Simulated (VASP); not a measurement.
# AlAs in VASP: single point with PBE

Aim: the single point of AlAs with PBE.

Program: VASP 6.6.1. These are calculated values, not measurements. Logs are shortened: lines on timing, memory, paths and dates and some standing lists are left out, and cuts for length are marked.

## (1) The cell of the first run

The typed cell holds 4 atoms: a = 4.053 Å, b = 4.053 Å, c = 5.721 Å, α = 90.00°, β = 89.99°, γ = 89.99°.

## (2) Single point, PBE

Input file INCAR:

```
SYSTEM = AlAs
PREC = Accurate ; ENCUT = 500
EDIFF = 1E-6 ; ISMEAR = 0
SIGMA = 0.05 ; LREAL = .FALSE.
LASPH = .TRUE. ; NELM = 120
ALGO = Normal ; ISIF = 2
LWAVE = .FALSE. ; LCHARG = .TRUE.
GGA = PE ; LELF = .TRUE.
LVHAR = .TRUE. ; NBANDS = 16
GGA_COMPAT = .FALSE.
```

Input file KPOINTS:

```
regular mesh
0
G
  6 6 4
  0 0 0
```

Input file POSCAR:

```
AlAs
1.0
    0.0002069650     -2.8654045010     -2.8657623293
    0.0000497775      2.8657616236     -2.8661194518
    5.7205665141     -0.0001571876     -0.0002567425
Al As
2 2
Direct
    0.5000202483      0.5000922767      0.5000153169
   -0.0000501563     -0.0000843186      0.0000124164
    0.0000324813      0.4999300070      0.2499850130
    0.4999974267      0.0000620348      0.7499872538
```

Potentials or basis: VASP PAW PBE potentials, release 64 (Al, As).

Launch:

```
$ cat potpaw_PBE.64/Al/POTCAR potpaw_PBE.64/As/POTCAR > POTCAR
$ mpirun -np 1 vasp_std > vasp.out
```

OUTCAR:

```text
SYSTEM = AlAs
   PREC = Accurate
   ENCUT = 500
   EDIFF = 1E-6
   ISMEAR = 0
   LREAL = .FALSE.
   LASPH = .TRUE.
   NELM = 120
   ISIF = 2
   GGA = PE

 ion  position               nearest neighbor table
   1  0.500  0.500  0.500-   3 2.48   4 2.48   3 2.48   4 2.48
   2  1.000  1.000  0.000-   3 2.48   4 2.48   4 2.48   3 2.48
   3  0.000  0.500  0.250-   1 2.48   2 2.48   1 2.48   2 2.48
   4  0.500  0.000  0.750-   1 2.48   2 2.48   2 2.48   1 2.48

  LATTYP: Found a base centered monoclinic cell.
 ALAT       =    28.6226778709
 B/A-ratio  =     0.2002566575
 C/A-ratio  =     0.2829163507
 COS(beta)  =    -0.9899453774

  Lattice vectors:

 A1 = ( -11.4414971807,   8.5968850008,   2.8659186918)
 A2 = ( -11.4412404382,   8.5972421234,  -2.8659630893)
 A3 = (   5.7207237016,  -5.7313233122,   0.0001003800)

Analysis of symmetry for initial positions (statically):
=====================================================================
 Subroutine PRICEL returns:
 Original cell was already a primitive cell.

 Routine SETGRP: Setting up the symmetry group for a
 base centered monoclinic supercell.

 Subroutine GETGRP returns: Found  1 space group operations
 (whereof  1 operations were pure point group operations)
 out of a pool of  4 trial point group operations.

The static configuration has the point symmetry C_1 .

Analysis of symmetry for dynamics (positions and initial velocities):
=====================================================================
 Subroutine PRICEL returns:
 Original cell was already a primitive cell.

 Routine SETGRP: Setting up the symmetry group for a
 base centered monoclinic supercell.

 Subroutine GETGRP returns: Found  1 space group operations
 (whereof  1 operations were pure point group operations)
 out of a pool of  4 trial point group operations.

The dynamic configuration has the point symmetry C_1 .

 Subroutine INISYM returns: Found  1 space group operations
 (whereof  1 operations are pure point group operations),
 and found     1 'primitive' translations

----------------------------------------------------------------------------------------

                                     Primitive cell

  volume of cell :      93.9614

  direct lattice vectors                    reciprocal lattice vectors
     0.000206965 -2.865404501 -2.865762329    -0.000012625 -0.174495432 -0.174473647
     0.000049778  2.865761624 -2.866119452    -0.000003035  0.174473689 -0.174451904
     5.720566514 -0.000157188 -0.000256743     0.174807862  0.000004795  0.000007830

  length of vectors
     4.052546943  4.053051986  5.720566522     0.246758403  0.246727654  0.174807862

  position of ions in fractional coordinates (direct lattice)
     0.500020248  0.500092277  0.500015317
     0.999949844  0.999915681  0.000012416
     0.000032481  0.499930007  0.249985013
     0.499997427  0.000062035  0.749987254

  ion indices of the primitive-cell ions
   primitive index   ion index
                 1           1
                 2           2
                 3           3
                 4           4

----------------------------------------------------------------------------------------

 KPOINTS: regular mesh

Automatic generation of k-mesh.
 Grid dimensions read from file:
 generate k-points for:    6    6    4

 Generating k-lattice:

  Cartesian coordinates                     Fractional coordinates (reciprocal lattice)
    -0.000002104 -0.029082572 -0.029078941     0.166666667 -0.000000000 -0.000000000
    -0.000000506  0.029078948 -0.029075317     0.000000000  0.166666667  0.000000000
     0.043701966  0.000001199  0.000001958    -0.000000000  0.000000000  0.250000000

  Length of vectors
     0.041126401  0.041121276  0.043701966

  Shift w.r.t. Gamma in fractional coordinates (k-lattice)
     0.000000000  0.000000000  0.000000000

 Subroutine IBZKPT returns following result:
 ===========================================

 Found     76 irreducible k-points:

 Following reciprocal coordinates:
            Coordinates               Weight
  0.000000  0.000000  0.000000      1.000000
  0.166667  0.000000  0.000000      2.000000
  0.333333  0.000000  0.000000      2.000000
  0.500000  0.000000  0.000000      1.000000
 -0.000000  0.166667 -0.000000      2.000000
  0.166667  0.166667 -0.000000      2.000000
[... 16 lines left out ...]
  0.333333  0.000000  0.250000      2.000000
  0.500000  0.000000  0.250000      2.000000
 [... further k-points ...]
   k-points           NKPTS =     76   k-points in BZ     NKDIM =     76   number of bands    NBANDS=     16
   number of dos      NEDOS =    301   number of ions     NIONS =      4
   total plane-waves  NPLWV =  37800
   dimension x,y,z NGX =    30 NGY =   30 NGZ =   42
   dimension x,y,z NGXF=    60 NGYF=   60 NGZF=   84
   ions per type =               2   2
   NGX,Y,Z   is equivalent  to a cutoff of  12.31, 12.31, 12.21 a.u.
   NGXF,Y,Z  is equivalent  to a cutoff of  24.61, 24.61, 24.41 a.u.
 SYSTEM =  AlAs
   PREC   = accura    normal or accurate (medium, high low for compatibility)
   ISTART =      0    job   : 0-new  1-cont  2-samecut
   ICHARG =      2    charge: 1-file 2-atom 10-const
   ISPIN  =      1    spin polarized calculation?
   LNONCOLLINEAR =      F non collinear calculations
   LSORBIT =      F    spin-orbit coupling
   LASPH  =      T    aspherical Exc in radial PAW
   ENCUT  =  500.0 eV  36.75 Ry    6.06 a.u.   7.39  7.39 10.43*2*pi/ulx,y,z
   NELM   =    120;   NELMIN=  2; NELMDL= -5     # of ELM steps
   EDIFF  = 0.1E-05   stopping-criterion for ELM
   LREAL  =      F    real-space projection
   EDIFFG = 0.1E-04   stopping-criterion for IOM
   NSW    =      0    number of steps for IOM
   IBRION =     -1    ionic relax: 0-MD 1-quasi-New 2-CG
   NFREE  =      0    steps in history (QN), initial steepest desc. (CG)
   ISIF   =      2    stress and relaxation
   ISYM   =      2    0-nonsym 1-usesym 2-fastsym
   POTIM  = 0.5000    time-step for ionic-motion
   TEBEG  =    0.0;   TEEND  =   0.0 temperature during run
   PSTRESS=    0.0 pullay stress
   NELECT =      16.0000    total number of electrons
   NUPDOWN=      -1.0000    fix difference up-down
   EMIN   =  10.00;   EMAX   =-10.00  energy-range for DOS
   EFERMI =   0.00;   METHOD = LEGACY
   ISMEAR =     0;   SIGMA  =   0.05  broadening in eV -4-tet -1-fermi 0-gaus
   EFERMI_NEDOS =   21; number of points for ismear=-14 and -15
   IALGO  =     38    algorithm
   IMIX   =      4    mixing-type and parameters
     AMIX     =   0.40;   BMIX     =  1.00
     AMIX_MAG =   1.60;   BMIX_MAG =  1.00
  volume/ion in A,a.u.               =      23.49       158.52
  Fermi-wavevector in a.u.,A,eV,Ry     =   0.907399  1.714736 11.202675  0.823373
  Thomas-Fermi vector in A             =   2.031202
   LORBIT       =      0    0 simple, 1 ext, 2 COOP (PROOUT), +10 PAW based schemes
   GGA     = PE    functional components
   LHFCALC =     F    Hartree Fock is set to
   AEXX    =    0.0000 exact exchange contribution
   IVDW    =     0    specifies the selected vdW correction
   LEPSILON=     F    determine dielectric tensor
   LRPA    =     F    only Hartree local field effects (RPA)
 non-spin polarized calculation
 Gauss-broadening in eV      SIGMA  =   0.05
  energy-cutoff  :      500.00
  volume of cell :       93.96
 maximum number of plane-waves:      2429
 NGX is ok and might be reduce to    30
   NGX = 15   NGY = 15   NGZ = 21

 number of electron      16.0000001 magnetization

 Free energy of the ion-electron system (eV)
  ---------------------------------------------------
  ext. energy  EPLUGINS =         0.00000000
  ---------------------------------------------------
  free energy    TOTEN  =       -18.77089437 eV

  energy without entropy =      -18.77089437  energy(sigma->0) =      -18.77089437

 E-fermi :   3.8400     XC(G=0):  -8.9042

 val. band max:        3.6004751511   @ k =   0.0000   0.0000   0.0000
 cond. band min:       5.0827474312   @ k =   0.0000   0.0000   0.0000
 fundamental gap:      1.4822722800
 Fermi energy:         3.8400086954

 k-point     1 :       0.0000    0.0000    0.0000
  band No.  band energies     occupation
      1      -8.0762      2.00000
      2      -6.2145      2.00000
      3      -1.7093      2.00000
      4       1.4895      2.00000
      5       1.4911      2.00000
      6       3.5909      2.00000
[... 8 lines left out ...]
     15      12.2772      0.00000
     16      12.5239      0.00000

 k-point     2 :       0.1667    0.0000    0.0000
  band No.  band energies     occupation
      1      -7.9035      2.00000
      2      -6.2129      2.00000
      3      -1.5868      2.00000
      4       0.7211      2.00000
      5       1.6523      2.00000
      6       2.1054      2.00000
[... 8 lines left out ...]
     15      11.5220      0.00000
     16      12.1756      0.00000

 k-point     3 :       0.3333    0.0000    0.0000
  band No.  band energies     occupation
      1      -7.4279      2.00000
      2      -6.3463      2.00000
      3      -1.3579      2.00000
      4       0.2186      2.00000
      5       0.3328      2.00000
      6       1.9833      2.00000
[... 8 lines left out ...]
     15      10.7657      0.00000
     16      10.8309      0.00000

 k-point     4 :       0.5000    0.0000    0.0000
  band No.  band energies     occupation
      1      -6.8080      2.00000
      2      -6.8079      2.00000
      3      -0.8655      2.00000
      4      -0.8654      2.00000
      5       0.8394      2.00000
      6       0.8394      2.00000
[... 8 lines left out ...]
     15       9.7567      0.00000
     16       9.7571      0.00000
[... 324 lines left out ...]
 k-point    22 :       0.1667    0.0000    0.2500
  band No.  band energies     occupation
      1      -7.7180      2.00000
      2      -6.5558      2.00000
      3      -1.1614      2.00000
      4       1.0744      2.00000
      5       1.1374      2.00000
      6       1.8507      2.00000
[... 8 lines left out ...]
     15      10.6284      0.00000
     16      11.1973      0.00000

 k-point    23 :       0.3333    0.0000    0.2500
  band No.  band energies     occupation
      1      -7.2829      2.00000
      2      -6.5142      2.00000
      3      -1.5402      2.00000
      4      -0.4637      2.00000
      5       1.0693      2.00000
      6       2.2556      2.00000
[... 8 lines left out ...]
     15      10.4534      0.00000
     16      10.5272      0.00000

 k-point    24 :       0.5000    0.0000    0.2500
  band No.  band energies     occupation
      1      -6.7726      2.00000
      2      -6.7723      2.00000
      3      -1.4487      2.00000
      4      -1.4481      2.00000
      5       1.8172      2.00000
      6       1.8181      2.00000
[... 8 lines left out ...]
     15      11.3817      0.00000
     16      11.3824      0.00000

 [... further k-points ...]

------------------------ aborting loop because EDIFF is reached ----------------------------------------

  FORCE on cell =-STRESS in cart. coord.  units (eV):
  Direction    XX          YY          ZZ          XY          YZ          ZX
  --------------------------------------------------------------------------------------
  -------------------------------------------------------------------------------------
  Total        0.1080343      0.1157902      0.1117654      0.0013902      0.0029426      0.0021857
  in kB        1.8421413      1.9743906      1.9057623      0.0237046      0.0501751      0.0372689
  external PRESSURE =       1.9074314 kB  Pullay stress =       0.0000000 kB

 VOLUME and BASIS-vectors are now :
 -----------------------------------------------------------------------------
  energy-cutoff  :      500.00
  volume of cell :       93.96
      direct lattice vectors                 reciprocal lattice vectors
     0.000206965 -2.865404501 -2.865762329    -0.000012625 -0.174495432 -0.174473647
     0.000049778  2.865761624 -2.866119452    -0.000003035  0.174473689 -0.174451904
     5.720566514 -0.000157188 -0.000256743     0.174807862  0.000004795  0.000007830

 POSITION                                       TOTAL-FORCE (eV/Angst)
 -----------------------------------------------------------------------------------
      2.86050      0.00031     -2.86639        -0.000616     -0.000506      0.000890
      0.00033      0.00026     -5.73150        -0.000383     -0.000086     -0.001212
      1.43008      1.43255     -1.43302         0.000575      0.000183     -0.000131
      4.29046     -1.43263     -1.43324         0.000424      0.000409      0.000453
 -----------------------------------------------------------------------------------
    total drift:                               -0.000000     -0.000069      0.000000

  FREE ENERGIE OF THE ION-ELECTRON SYSTEM (eV)
  ---------------------------------------------------
  free  energy   TOTEN  =       -18.7708943665 eV

  energy  without entropy=      -18.7708943665  energy(sigma->0) =      -18.77089437
```

It took 1.7 min on 1 thread of AMD EPYC 7R43 (Zen 3), shared host; peak memory 0.21 GiB.

Results:

| Property | Result |
| --- | --- |
| Free energy | -18.7709 eV |
| Pressure | 0.2 GPa |
| Band gap on the k mesh | 1.48 eV |

Levels at points of the mesh, in eV from the valence-band top:
```csv
k point,band 6,band 7,band 8,band 9,band 10,band 11
"(0.00, 0.00, 0.00)",-0.01,-0.01,0.00,1.48,1.78,2.27
"(0.50, 0.00, 0.00)",-2.76,-0.88,-0.88,3.31,3.31,5.64
"(0.00, 0.50, 0.00)",-2.76,-0.88,-0.88,3.31,3.31,5.64
"(0.50, 0.50, 0.00)",-2.10,-2.10,-2.10,1.49,1.49,2.29
"(0.00, 0.00, 0.50)",-1.30,-1.30,-1.30,2.56,2.56,3.68
"(0.50, 0.00, 0.50)",-0.81,-0.80,-0.80,2.00,2.01,4.64
"(0.00, 0.50, 0.50)",-0.81,-0.80,-0.80,2.01,2.01,4.64
"(0.50, 0.50, 0.50)",-3.05,-2.71,-2.71,4.32,4.32,5.47
```
